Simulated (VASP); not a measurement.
Input of a VASP 6.6.1 run:

The input INCAR:

```
SYSTEM = Au
PREC = Accurate ; ENCUT = 500
EDIFF = 1E-6 ; ISMEAR = 0
SIGMA = 0.1 ; LREAL = .FALSE.
LASPH = .TRUE. ; NELM = 120
ALGO = Normal ; ISIF = 2
LWAVE = .FALSE. ; LCHARG = .FALSE.
NBANDS = 12 ; GGA_COMPAT = .FALSE.
```

Contents of KPOINTS:

```
regular mesh
0
G
  18 18 18
  0 0 0
```

POSCAR

```
Au
1.0
   -1.6070613699      1.6070613699      1.6070613699
    1.6070613699     -1.6070613699      1.6070613699
    1.6070613699      1.6070613699     -1.6070613699
Au
1
Direct
    0.0000000000      0.0000000000      0.0000000000
```

Potentials or basis: VASP PAW LDA potentials, release 64 (Au).

Launch:

```sh
$ cat potpaw_LDA.64/Au/POTCAR > POTCAR
$ mpirun -np 1 vasp_std > vasp.out
```

Question: What does it give for the pressure?

Answer: 0.5 GPa.

Question: Predict the band gap on the k mesh.

Answer: Zero (an odd number of electrons rules out a gap without spin polarisation).

Caveat: spin-orbit coupling is left out, which moves the levels of the heavy elements.

The LDA single point behind this needed 41 s of wall time on one MPI rank of Intel Xeon 8481C. The host was shared with other jobs.
